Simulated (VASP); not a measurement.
# Ga3Sb (I4/mmm) in VASP: a series of runs, part 2 of 2

VASP 6.6.1. Earlier steps stand in the parts before.

### Step 3. Single point, PBEsol+D3(BJ) (21.18 Å³/atom)

This run uses another cell than the first one, of 21.18 Å³/atom.

INCAR

```
PREC = Accurate
ENCUT = 520
EDIFF = 1E-6
ISMEAR = 0
SIGMA = 0.15
LREAL = False
LASPH = True
NELM = 100
ALGO = Fast
ISIF = 2
LWAVE = False
LCHARG = True
GGA = PS
IVDW = 12
LELF = True
LVHAR = True
NBANDS = 30
```

KPOINTS

```
Automatic mesh
0
Gamma
  14 14 14
```

POSCAR

```
Ga3Sb
1.0
   -2.0210479521      2.0210479521      5.1847964162
    2.0210479521     -2.0210479521      5.1847964162
    2.0210479521      2.0210479521     -5.1847964162
Ga Sb
3 1
Direct
    0.7500000000      0.2500000000      0.5000000000
    0.2500000000      0.7500000000      0.5000000000
    0.5000000000      0.5000000000      0.0000000000
    0.0000000000      0.0000000000      0.0000000000
```

Potentials or basis: VASP PAW PBE potentials, release 64 (Ga_d, Sb).

Launch:

```bash
$ cat potpaw_PBE.64/Ga_d/POTCAR potpaw_PBE.64/Sb/POTCAR > POTCAR
$ mpirun -np 1 vasp_std > vasp.out
```

OUTCAR:

```text
PREC = Accurate
   ENCUT = 520
   EDIFF = 1E-6
   ISMEAR = 0
   LREAL = False
   LASPH = True
   NELM = 100
   ISIF = 2
   GGA = PS
   IVDW = 12
 IVDW          = 12

 ion  position               nearest neighbor table
   1  0.750  0.250  0.500-   2 2.86   2 2.86   2 2.86   2 2.86   4 3.29   4 3.29   4 3.29   4 3.29

   2  0.250  0.750  0.500-   1 2.86   1 2.86   1 2.86   1 2.86   4 3.29   4 3.29   4 3.29   4 3.29

   3  0.500  0.500  0.000-   4 2.86   4 2.86   4 2.86   4 2.86
   4  0.000  0.000  0.000-   3 2.86   3 2.86   3 2.86   3 2.86   2 3.29   1 3.29   2 3.29   2 3.29
                             1 3.29   1 3.29   2 3.29   1 3.29

  LATTYP: Found a body centered tetragonal cell.
 ALAT       =     4.0420959042
 C/A-ratio  =     2.5653999999

  Lattice vectors:

 A1 = (  -2.0210479521,   2.0210479521,   5.1847964162)
 A2 = (   2.0210479521,  -2.0210479521,   5.1847964162)
 A3 = (   2.0210479521,   2.0210479521,  -5.1847964162)

Analysis of symmetry for initial positions (statically):
=====================================================================
 Subroutine PRICEL returns:
 Original cell was already a primitive cell.

 Routine SETGRP: Setting up the symmetry group for a
 body centered tetragonal supercell.

 Subroutine GETGRP returns: Found 16 space group operations
 (whereof 16 operations were pure point group operations)
 out of a pool of 16 trial point group operations.

The static configuration has the point symmetry D_4h.

Analysis of symmetry for dynamics (positions and initial velocities):
=====================================================================
 Subroutine PRICEL returns:
 Original cell was already a primitive cell.

 Routine SETGRP: Setting up the symmetry group for a
 body centered tetragonal supercell.

 Subroutine GETGRP returns: Found 16 space group operations
 (whereof 16 operations were pure point group operations)
 out of a pool of 16 trial point group operations.

The dynamic configuration has the point symmetry D_4h.
[... 123 lines left out ...]
     AMIX_MAG =   1.60;   BMIX_MAG =  1.00
  volume/ion in A,a.u.               =      21.18       142.92
  Fermi-wavevector in a.u.,A,eV,Ry     =   1.315964  2.486812 23.562050  1.731762
  Thomas-Fermi vector in A             =   2.446110
   LORBIT       =      0    0 simple, 1 ext, 2 COOP (PROOUT), +10 PAW based schemes
   GGA     = PS    functional components
   LHFCALC =     F    Hartree Fock is set to
   AEXX    =    0.0000 exact exchange contribution
   IVDW    =    12    specifies the selected vdW correction
   LEPSILON=     F    determine dielectric tensor
   LRPA    =     F    only Hartree local field effects (RPA)
 non-spin polarized calculation
 RMM-DIIS sequential band-by-band and
 Gauss-broadening in eV      SIGMA  =   0.15
  energy-cutoff  :      520.00
  volume of cell :       84.71
 maximum number of plane-waves:      2308
 NGX is ok and might be reduce to    48

 number of electron      44.0000010 magnetization

 Free energy of the ion-electron system (eV)
  ---------------------------------------------------
  ext. energy  EPLUGINS =         0.00000000
  ---------------------------------------------------
  free energy    TOTEN  =       -14.28678199 eV

  energy without entropy =      -14.26916259  energy(sigma->0) =      -14.27797229

 E-fermi :   6.2294     XC(G=0): -10.7975

 val. band max:        6.2287693959   @ k =  -0.2143   0.5000   0.2143
 cond. band min:       6.2294225881   @ k =   0.5000   0.5000   0.0714
 fundamental gap:      0.0006531922
 Fermi energy:         6.2293795679

 k-point     1 :       0.0000    0.0000    0.0000
  band No.  band energies     occupation
      1      -8.7575      2.00000
      2      -8.7141      2.00000
      3      -8.6625      2.00000
      4      -8.6507      2.00000
      5      -8.6504      2.00000
      6      -8.6504      2.00000
[... 781 lines left out ...]
     29      12.2294      0.00000
     30      13.0720      0.00000

 [... further k-points ...]

------------------------ aborting loop because EDIFF is reached ----------------------------------------

 Edisp (eV)   -1.38245

 E8    (eV) :    -0.9550

  FORCE on cell =-STRESS in cart. coord.  units (eV):
  Direction    XX          YY          ZZ          XY          YZ          ZX
  --------------------------------------------------------------------------------------
  -------------------------------------------------------------------------------------
  Total      -1.82754    -1.82754    -2.38089     0.00000    -0.00000     0.00000
  in kB     -34.56477   -34.56477   -45.03031     0.00000    -0.00000     0.00000
  external pressure =      -38.05 kB  Pullay stress =        0.00 kB

 VOLUME and BASIS-vectors are now :
 -----------------------------------------------------------------------------
  energy-cutoff  :      520.00
  volume of cell :       84.71
      direct lattice vectors                 reciprocal lattice vectors
    -2.021047952  2.021047952  5.184796416     0.000000000  0.247396406  0.096435802
     2.021047952 -2.021047952  5.184796416     0.247396406  0.000000000  0.096435802
     2.021047952  2.021047952 -5.184796416     0.247396406  0.247396406  0.000000000

 POSITION                                       TOTAL-FORCE (eV/Angst)
 -----------------------------------------------------------------------------------
      0.00000      2.02105      2.59240         0.000000     -0.000000      0.000000
      2.02105      0.00000      2.59240         0.000000      0.000000      0.000000
      0.00000      0.00000      5.18480        -0.000000     -0.000000     -0.000000
      0.00000      0.00000      0.00000        -0.000000     -0.000000     -0.000000
 -----------------------------------------------------------------------------------
    total drift:                                0.000000     -0.000000      0.000000

  FREE ENERGIE OF THE ION-ELECTRON SYSTEM (eV)
  ---------------------------------------------------
  free  energy   TOTEN  =       -15.6692360964 eV

  energy  without entropy=      -15.6516167006  energy(sigma->0) =      -15.66042640
```

OSZICAR:

```text
N       E                     dE             d eps       ncg     rms          rms(c)
DAV:   1     0.298925481625E+03    0.29893E+03   -0.20725E+04 14952   0.237E+03
DAV:   2     0.222745653377E+02   -0.27665E+03   -0.26896E+03 15042   0.506E+02
DAV:   3    -0.131933624715E+02   -0.35468E+02   -0.34736E+02 16746   0.137E+02
DAV:   4    -0.143637462036E+02   -0.11704E+01   -0.11633E+01 17478   0.265E+01
DAV:   5    -0.143933735540E+02   -0.29627E-01   -0.29616E-01 18928   0.424E+00    0.276E+00
RMM:   6    -0.143075742219E+02    0.85799E-01   -0.17411E-01 19368   0.412E+00    0.153E+00
RMM:   7    -0.142883035178E+02    0.19271E-01   -0.60441E-02 20026   0.187E+00    0.280E-01
RMM:   8    -0.142867049216E+02    0.15986E-02   -0.64971E-03 20967   0.745E-01    0.627E-02
RMM:   9    -0.142867690469E+02   -0.64125E-04   -0.12237E-03 23899   0.300E-01    0.565E-02
RMM:  10    -0.142867822729E+02   -0.13226E-04   -0.20702E-04 23837   0.111E-01    0.119E-02
RMM:  11    -0.142867806797E+02    0.15932E-05   -0.51829E-05 21192   0.707E-02    0.188E-03
RMM:  12    -0.142867818910E+02   -0.12113E-05   -0.16542E-05 19525   0.292E-02    0.266E-03
RMM:  13    -0.142867819877E+02   -0.96746E-07   -0.21752E-06 12318   0.129E-02
   1 F= -.15669236E+02 E0= -.15660426E+02  d E =-.176194E-01
```

stdout:

```text
POSCAR found type information on POSCAR GaSb
 POSCAR found :  2 types and       4 ions
 scaLAPACK will be used
 -----------------------------------------------------------------------------
|                                                                             |
|                                                                             |
|     You enforced a specific xc type in the INCAR file but a different       |
|     I HOPE YOU KNOW WHAT YOU ARE DOING!                                     |
|                                                                             |
 -----------------------------------------------------------------------------

 LDA part: xc-table for (Slater+PW92), standard interpolation
 POSCAR, INCAR and KPOINTS ok, starting setup
 FFT: planning ... GRIDC
 FFT: planning ... GRID_SOFT
 FFT: planning ... GRID
 WAVECAR not read
 entering main loop
WARNING in EDDRMM: call to ZHEGV failed, returncode =   8  4     29
WARNING in EDDRMM: call to ZHEGV failed, returncode =   8  4     26
WARNING in EDDRMM: call to ZHEGV failed, returncode =   8  4     29
```

Run time: 8.2 min. Hardware: 1 thread of Intel Xeon 6975P-C (Granite Rapids), shared host; peak memory 0.71 GiB.

Results:

```
Free energy                : -15.6692 eV
Pressure                   : -3.8 GPa
Band gap on the k mesh     : zero (bands 22 and 23 overlap by 4.01 eV)
Dispersion energy per atom : -0.346 eV
```

Stress tensor (GPa, compression positive):
```
-3.46  0.00  0.00
 0.00 -3.46  0.00
 0.00  0.00 -4.50
```

Caveat: the cell stands under tension; the PAW data sets were made with another functional, which shifts forces and pressure a little; spin-orbit coupling is left out, which moves the levels of the heavy elements.
